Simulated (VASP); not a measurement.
# HfSi3O2 (P6/mmm) in VASP: further runs

The runs below take HfSi3O2 through single point, relaxation of cell and atoms, with PBE.

Everything below comes from runs of VASP 6.6.1. Logs are shortened: lines on timing, memory, paths and dates and some standing lists are left out, and cuts for length are marked.

## Step 1: The cell of the first run

Symmetry: P6/mmm, No. 191, hexagonal system. Conventional cell: a = 5.804 Å, b = 5.804 Å, c = 2.821 Å, α = 90.00°, β = 90.00°, γ = 120.00°. Hf (site symmetry 6/mmm) has 2 Hf at 2.82 Å and 12 Si at 3.23 Å and 6 O at 3.35 Å within 3.7 Å. Within 3.0 Å of Si (site symmetry mmm) lie 4 O at 2.19 Å and 6 Si at 2.82 to 2.90 Å. Within 2.9 Å of O (site symmetry -6m2) lie 6 Si at 2.19 Å and 2 O at 2.82 Å.

The cell was generated, and may not be a known phase.

## Step 2: Single point, PBE

File INCAR:

```
PREC     = Accurate       # precision mode
ENCUT    = 600            # plane-wave cutoff, eV
EDIFF    = 1E-6           # SCF threshold, eV
ISMEAR   = 0              # smearing method
SIGMA    = 0.2            # smearing width, eV
LREAL    = False          # projectors in reciprocal space
LASPH    = True           # aspherical terms in the spheres
NELM     = 120            # most SCF steps
ALGO     = Normal         # electronic algorithm
ISIF     = 2              # what is computed and relaxed
LWAVE    = False          # write WAVECAR
LCHARG   = False          # write CHGCAR
GGA      = PE             # functional
NBANDS   = 26             # bands
GGA_COMPAT= False
```

File KPOINTS:

```
Automatic mesh
0
Gamma
  4 4 5
```

File POSCAR:

```
HfSi3O2
1.0
    5.8037404220      0.0000000000      0.0000000000
   -2.9018702110      5.0261866424      0.0000000000
    0.0000000000      0.0000000000      2.8207700950
Hf Si O
1 3 2
Direct
    0.0000000000      0.0000000000      0.0000000000
    0.5000000000      0.0000000000      0.5000000000
    0.5000000000      0.5000000000      0.5000000000
    0.0000000000      0.5000000000      0.5000000000
    0.3333333333      0.6666666667      0.0000000000
    0.6666666667      0.3333333333      0.0000000000
```

Potentials or basis: VASP PAW PBE potentials, release 64 (Hf_pv, Si, O).

Run with:

```bash
cat potpaw_PBE.64/Hf_pv/POTCAR potpaw_PBE.64/Si/POTCAR potpaw_PBE.64/O/POTCAR > POTCAR
mpirun -np 1 vasp_std > vasp.out
```

OUTCAR:

```text
PREC = Accurate
   ENCUT = 600
   EDIFF = 1E-6
   ISMEAR = 0
   LREAL = False
   LASPH = True
   NELM = 120
   ISIF = 2
   GGA = PE

 ion  position               nearest neighbor table
   1  0.000  0.000  0.000-   3 3.23   4 3.23   3 3.23   4 3.23   4 3.23   4 3.23   3 3.23   3 3.23
                             2 3.23   2 3.23   2 3.23   2 3.23
   2  0.500  0.000  0.500-   5 2.19   6 2.19   5 2.19   6 2.19   3 2.90   4 2.90   3 2.90   4 2.90
                             1 3.23   1 3.23   1 3.23   1 3.23
   3  0.500  0.500  0.500-   5 2.19   6 2.19   5 2.19   6 2.19   2 2.90   2 2.90   4 2.90   4 2.90
                             1 3.23   1 3.23   1 3.23   1 3.23
   4  0.000  0.500  0.500-   5 2.19   6 2.19   5 2.19   6 2.19   2 2.90   2 2.90   3 2.90   3 2.90
                             1 3.23   1 3.23   1 3.23   1 3.23
   5  0.333  0.667  0.000-   2 2.19   2 2.19   4 2.19   4 2.19   3 2.19   3 2.19
   6  0.667  0.333  0.000-   2 2.19   2 2.19   4 2.19   4 2.19   3 2.19   3 2.19

  LATTYP: Found a hexagonal cell.
 ALAT       =     5.8037404220
 C/A-ratio  =     0.4860262331

  Lattice vectors:

 A1 = (   5.8037404220,   0.0000000000,   0.0000000000)
 A2 = (  -2.9018702110,   5.0261866424,   0.0000000000)
 A3 = (   0.0000000000,   0.0000000000,   2.8207700950)

Analysis of symmetry for initial positions (statically):
=====================================================================
 Subroutine PRICEL returns:
 Original cell was already a primitive cell.

 Routine SETGRP: Setting up the symmetry group for a
 hexagonal supercell.

 Subroutine GETGRP returns: Found 24 space group operations
 (whereof 24 operations were pure point group operations)
 out of a pool of 24 trial point group operations.

The static configuration has the point symmetry D_6h.

Analysis of symmetry for dynamics (positions and initial velocities):
=====================================================================
 Subroutine PRICEL returns:
 Original cell was already a primitive cell.

 Routine SETGRP: Setting up the symmetry group for a
 hexagonal supercell.

 Subroutine GETGRP returns: Found 24 space group operations
 (whereof 24 operations were pure point group operations)
 out of a pool of 24 trial point group operations.

The dynamic configuration has the point symmetry D_6h.

 Subroutine INISYM returns: Found 24 space group operations
 (whereof 24 operations are pure point group operations),
[... 91 lines left out ...]
   EDIFF  = 0.1E-05   stopping-criterion for ELM
   LREAL  =      F    real-space projection
   EDIFFG = 0.1E-04   stopping-criterion for IOM
   NSW    =      0    number of steps for IOM
   IBRION =     -1    ionic relax: 0-MD 1-quasi-New 2-CG
   NFREE  =      0    steps in history (QN), initial steepest desc. (CG)
   ISIF   =      2    stress and relaxation
   ISYM   =      2    0-nonsym 1-usesym 2-fastsym
   POTIM  = 0.5000    time-step for ionic-motion
   TEBEG  =    0.0;   TEEND  =   0.0 temperature during run
   PSTRESS=    0.0 pullay stress
   NELECT =      34.0000    total number of electrons
   NUPDOWN=      -1.0000    fix difference up-down
   EMIN   =  10.00;   EMAX   =-10.00  energy-range for DOS
   EFERMI =   0.00;   METHOD = LEGACY
   ISMEAR =     0;   SIGMA  =   0.20  broadening in eV -4-tet -1-fermi 0-gaus
   EFERMI_NEDOS =   21; number of points for ismear=-14 and -15
   IALGO  =     38    algorithm
   IMIX   =      4    mixing-type and parameters
     AMIX     =   0.40;   BMIX     =  1.00
     AMIX_MAG =   1.60;   BMIX_MAG =  1.00
  volume/ion in A,a.u.               =      13.71        92.55
  Fermi-wavevector in a.u.,A,eV,Ry     =   1.219354  2.304244 20.229462  1.486824
  Thomas-Fermi vector in A             =   2.354609
   LORBIT       =      0    0 simple, 1 ext, 2 COOP (PROOUT), +10 PAW based schemes
   GGA     = PE    functional components
   LHFCALC =     F    Hartree Fock is set to
   AEXX    =    0.0000 exact exchange contribution
   IVDW    =     0    specifies the selected vdW correction
   LEPSILON=     F    determine dielectric tensor
   LRPA    =     F    only Hartree local field effects (RPA)
 non-spin polarized calculation
 Gauss-broadening in eV      SIGMA  =   0.20
  energy-cutoff  :      600.00
  volume of cell :       82.28
 maximum number of plane-waves:      2772
 NGX is ok and might be reduce to    48
   NGX = 23   NGY = 23   NGZ = 11

 number of electron      33.9999999 magnetization

 Free energy of the ion-electron system (eV)
  ---------------------------------------------------
  ext. energy  EPLUGINS =         0.00000000
  ---------------------------------------------------
  free energy    TOTEN  =       -36.76752926 eV

  energy without entropy =      -36.73503489  energy(sigma->0) =      -36.75128207

 E-fermi :   7.8772     XC(G=0): -11.2287

 val. band max:        7.8384500158   @ k =   0.2500  -0.0000   0.2000
 cond. band min:       7.9375889866   @ k =   0.0000   0.0000   0.0000
 fundamental gap:      0.0991389708
 Fermi energy:         7.8772264012

 k-point     1 :       0.0000    0.0000    0.0000
  band No.  band energies     occupation
      1     -23.5645      2.00000
      2     -23.5645      2.00000
      3     -22.8141      2.00000
      4     -13.2330      2.00000
      5     -12.5922      2.00000
      6      -2.3008      2.00000
[... 337 lines left out ...]
     25      11.3669      0.00000
     26      11.8855      0.00000

------------------------ aborting loop because EDIFF is reached ----------------------------------------

  FORCE on cell =-STRESS in cart. coord.  units (eV):
  Direction    XX          YY          ZZ          XY          YZ          ZX
  --------------------------------------------------------------------------------------
  -------------------------------------------------------------------------------------
  Total       -0.0230583     -0.0230583     -0.1505940      0.0000000     -0.0000000     -0.0000000
  in kB       -0.4489770     -0.4489770     -2.9322696      0.0000000     -0.0000000     -0.0000000
  external PRESSURE =      -1.2767412 kB  Pullay stress =       0.0000000 kB

 VOLUME and BASIS-vectors are now :
 -----------------------------------------------------------------------------
  energy-cutoff  :      600.00
  volume of cell :       82.28
      direct lattice vectors                 reciprocal lattice vectors
     5.803740422  0.000000000  0.000000000     0.172302675  0.099478996  0.000000000
    -2.901870211  5.026186642  0.000000000     0.000000000  0.198957992  0.000000000
     0.000000000  0.000000000  2.820770095     0.000000000  0.000000000  0.354513117

 POSITION                                       TOTAL-FORCE (eV/Angst)
 -----------------------------------------------------------------------------------
      0.00000      0.00000      0.00000         0.000000      0.000000      0.000000
      2.90187      0.00000      1.41039         0.000000      0.000000      0.000000
      1.45094      2.51309      1.41039         0.000000      0.000000      0.000000
     -1.45094      2.51309      1.41039         0.000000      0.000000      0.000000
     -0.00000      3.35079      0.00000         0.000000      0.000000      0.000000
      2.90187      1.67540      0.00000        -0.000000      0.000000     -0.000000
 -----------------------------------------------------------------------------------
    total drift:                               -0.000000      0.000000      0.000000

  FREE ENERGIE OF THE ION-ELECTRON SYSTEM (eV)
  ---------------------------------------------------
  free  energy   TOTEN  =       -36.7675292601 eV

  energy  without entropy=      -36.7350348881  energy(sigma->0) =      -36.75128207
```

stdout:

```text
POSCAR found type information on POSCAR HfSiO
 POSCAR found :  3 types and       6 ions
 scaLAPACK will be used
 LDA part: xc-table for (Slater+PW92), standard interpolation
 POSCAR, INCAR and KPOINTS ok, starting setup
 FFT: planning ... GRIDC
 FFT: planning ... GRID_SOFT
 FFT: planning ... GRID
 WAVECAR not read
 entering main loop
```

Run time: 39 s. Hardware: 1 thread of Intel Xeon (Emerald Rapids), shared host; peak memory 0.23 GiB.

What came out:

```
Free energy            : -36.7675 eV
Pressure               : -0.1 GPa
Band gap on the k mesh : zero (bands 17 and 18 overlap by 0.35 eV)
```

Stress tensor (GPa, compression positive):
```
-0.04  0.00  0.00
 0.00 -0.04  0.00
 0.00  0.00 -0.29
```

Caveat: the k points lie up to 0.45 Å⁻¹ apart; spin-orbit coupling is left out, which moves the levels of the heavy elements.

## Step 3: Relaxation of cell and atoms, PBE

This run uses another cell than the first one, of 16.75 Å³/atom.

File INCAR:

```
SYSTEM = HfSi3O2
ALGO = Normal ; EDIFF = 1E-7
EDIFFG = -0.08 ; ENCUT = 600
GGA = PE ; GGA_COMPAT = .False.
IBRION = 2 ; ISIF = 3
ISMEAR = 0 ; LASPH = .True.
LCHARG = .False. ; LREAL = .False.
LWAVE = .False. ; NELM = 120
NELMIN = 4 ; NSW = 36
PREC = Accurate ; SIGMA = 0.2
```

File KPOINTS:

```
k-points
0
Gamma
  5 5 2
  0 0 0
```

File POSCAR:

```
HfSi3O2
1.0
    3.8780755300      0.0000000000      0.0000000000
   -1.9390377700      3.3585119300      0.0000000000
    0.0000000000      0.0000000000      7.7146583500
Hf Si O
1 3 2
Direct
    0.0000000000      0.0000000000      0.0000000000
    0.3333333300      0.6666666700      0.5000000000
    0.6666666700      0.3333333300      0.5000000000
    0.0000000000      0.0000000000      0.5000000000
    0.0000000000      0.0000000000      0.7123309800
    0.0000000000      0.0000000000      0.2876690200
```

Potentials or basis: VASP PAW PBE potentials, release 64 (Hf_pv, Si, O).

Run with:

```bash
cat potpaw_PBE.64/Hf_pv/POTCAR potpaw_PBE.64/Si/POTCAR potpaw_PBE.64/O/POTCAR > POTCAR
mpirun -np 1 vasp_std > vasp.out
```

OUTCAR:

```text
SYSTEM = HfSi3O2
   EDIFF = 1E-7
   EDIFFG = -0.08
   ENCUT = 600
   GGA = PE
   IBRION = 2
   ISIF = 3
   ISMEAR = 0
   LASPH = .True.
   LREAL = .False.
   NELM = 120
   NELMIN = 4
   NSW = 36
   PREC = Accurate

 ion  position               nearest neighbor table
   1  0.000  0.000  0.000-   5 2.22   6 2.22
   2  0.333  0.667  0.500-   3 2.24   4 2.24   3 2.24   4 2.24   4 2.24   3 2.24
   3  0.667  0.333  0.500-   2 2.24   4 2.24   2 2.24   4 2.24   4 2.24   2 2.24
   4  0.000  0.000  0.500-   5 1.64   6 1.64   2 2.24   3 2.24   3 2.24   2 2.24   3 2.24   2 2.24

   5  0.000  0.000  0.712-   4 1.64   1 2.22
   6  0.000  0.000  0.288-   4 1.64   1 2.22

  LATTYP: Found a hexagonal cell.
 ALAT       =     3.8780755300
 C/A-ratio  =     1.9893006957

  Lattice vectors:

 A1 = (   3.8780755300,   0.0000000000,   0.0000000000)
 A2 = (  -1.9390377700,   3.3585119300,   0.0000000000)
 A3 = (   0.0000000000,   0.0000000000,   7.7146583500)

Analysis of symmetry for initial positions (statically):
=====================================================================
 Subroutine PRICEL returns:
 Original cell was already a primitive cell.

 Routine SETGRP: Setting up the symmetry group for a
 hexagonal supercell.

 Subroutine GETGRP returns: Found 24 space group operations
[... 141 lines left out ...]
 conjugate gradient relaxation of ions
 non-spin polarized calculation
 Gauss-broadening in eV      SIGMA  =   0.20
  energy-cutoff  :      600.00
  volume of cell :      100.48
 maximum number of plane-waves:      3364
 NGX is ok and might be reduce to    32
   NGX = 15   NGY = 15   NGZ = 31

--------------------------------------- Ionic step        1  -------------------------------------------

 number of electron      33.9999996 magnetization

 Free energy of the ion-electron system (eV)
  ---------------------------------------------------
  ext. energy  EPLUGINS =         0.00000000
  ---------------------------------------------------
  free energy    TOTEN  =       -35.09333305 eV

  energy without entropy =      -35.01344694  energy(sigma->0) =      -35.05339000

 E-fermi :   5.3396     XC(G=0):  -9.7429

 val. band max:        5.3054474462   @ k =   0.2000  -0.0000   0.0000
 cond. band min:       5.4093024765   @ k =   0.2000   0.2000   0.0000
 fundamental gap:      0.1038550303
 Fermi energy:         5.3396115736

 k-point     1 :       0.0000    0.0000    0.0000
  band No.  band energies     occupation
      1     -27.0281      2.00000
      2     -27.0199      2.00000
      3     -27.0199      2.00000
      4     -14.9400      2.00000
      5     -14.0750      2.00000
      6      -8.3075      2.00000
[... 508 lines left out ...]
--------------------------------------- Ionic step        8  -------------------------------------------

 number of electron      34.0000010 magnetization

 Free energy of the ion-electron system (eV)
  ---------------------------------------------------
  ext. energy  EPLUGINS =         0.00000000
  ---------------------------------------------------
  free energy    TOTEN  =       -38.35084503 eV

  energy without entropy =      -38.28013997  energy(sigma->0) =      -38.31549250

 E-fermi :   3.8664     XC(G=0):  -9.0658

 val. band max:        3.8248646935   @ k =   0.4000   0.2000   0.0000
 cond. band min:       3.9941896183   @ k =   0.4000  -0.0000   0.5000
 fundamental gap:      0.1693249247
 Fermi energy:         3.8664051919

 k-point     1 :       0.0000    0.0000    0.0000
  band No.  band energies     occupation
      1     -28.2548      2.00000
      2     -28.2548      2.00000
      3     -28.1495      2.00000
      4     -15.6371      2.00000
      5     -14.5892      2.00000
      6      -8.4212      2.00000
[... 262 lines left out ...]
  FREE ENERGIE OF THE ION-ELECTRON SYSTEM (eV)
  ---------------------------------------------------
  free  energy   TOTEN  =       -38.3508450348 eV

  energy  without entropy=      -38.2801399695  energy(sigma->0) =      -38.31549250

 reached required accuracy - stopping structural energy minimisation
```

CONTCAR:

```text
HfSi3O2
   1.00000000000000
     4.3148169474188158   -0.0000000006565249   -0.0000000000000000
    -2.1574084798410653    3.7367410937944925    0.0000000000000000
     0.0000000000000000   -0.0000000000000000    7.4271266347075784
  Hf              Si              O
     1     3     2
Direct
     0.0000000000000000    1.0000000000000000    0.0000000000000000
     0.3333333300000021    0.6666666699999979    0.5000000000000000
     0.6666666699999979    0.3333333300000021    0.5000000000000000
     0.0000000000000000    1.0000000000000000    0.5000000000000000
     0.0000000000000000    0.0000000000000000    0.7401516167263543
     0.0000000000000000    0.0000000000000000    0.2598483832736457

  0.00000000E+00  0.00000000E+00  0.00000000E+00
  0.00000000E+00  0.00000000E+00  0.00000000E+00
  0.00000000E+00  0.00000000E+00  0.00000000E+00
  0.00000000E+00  0.00000000E+00  0.00000000E+00
  0.00000000E+00  0.00000000E+00  0.00000000E+00
  0.00000000E+00  0.00000000E+00  0.00000000E+00
```

Wall time 3.5 min (1 thread of Intel Xeon (Emerald Rapids), shared host); peak memory 0.27 GiB.

What came out:

```yaml
Free_energy: -38.3508 eV
Relaxed_volume: 19.96 Å³/atom
Relaxed_cell: a = 4.315 Å, b = 4.315 Å, c = 7.427 Å, α = 90.00°, β = 90.00°, γ = 120.00°
Space_group_after_relaxing_to_0.1_Å: P6/mmm (No. 191)
Energy_gained_by_relaxing: 542.9 meV/atom
Ionic_steps: 8
Pressure_after_relaxing: 0.3 GPa
Largest_force_after_relaxing: 0.006 eV/Å
Band_gap_on_the_k_mesh: zero (bands 17 and 18 overlap by 2.01 eV)
```

Forces in eV/Å, atoms in the order of the input:
```
Hf   0.000  0.000  0.000
Si   0.000  0.000  0.000
Si   0.000  0.000  0.000
Si   0.000  0.000  0.000
O    0.000  0.000 -0.006
O    0.000  0.000  0.006
```

The path:
```tsv
step	energy change (eV)	largest force (eV/Å)	pressure (GPa)	volume (Å³)
1	0.0000	6.4622	16.87	100.48
2	-2.9602	2.5478	-1.76	127.49
3	-3.1795	0.0004	-2.04	121.05
4	-3.1819	0.2098	-2.11	121.65
5	-3.1475	1.7511	3.95	117.83
6	-3.2325	0.8258	0.28	119.96
7	-3.2567	0.1449	0.29	119.71
8	-3.2575	0.0059	0.26	119.75
```

Final structure:
```
CELL_PARAMETERS angstrom
4.31482 0.00000 0.00000
-2.15741 3.73674 0.00000
0.00000 0.00000 7.42713
ATOMIC_POSITIONS crystal
Hf 0.00000 0.00000 0.00000
Si 0.33333 0.66667 0.50000
Si 0.66667 0.33333 0.50000
Si 0.00000 0.00000 0.50000
O 0.00000 0.00000 0.74015
O 0.00000 0.00000 0.25985
```

Caveat: the k points lie up to 0.42 Å⁻¹ apart in the final cell, too coarse for converged energies and pressures of a metal; the volume moved by over 15 % at a fixed basis, so the end points are rough; spin-orbit coupling is left out, which moves the levels of the heavy elements.

The gap in the log of VASP goes by the Fermi energy; the results here count the filled bands.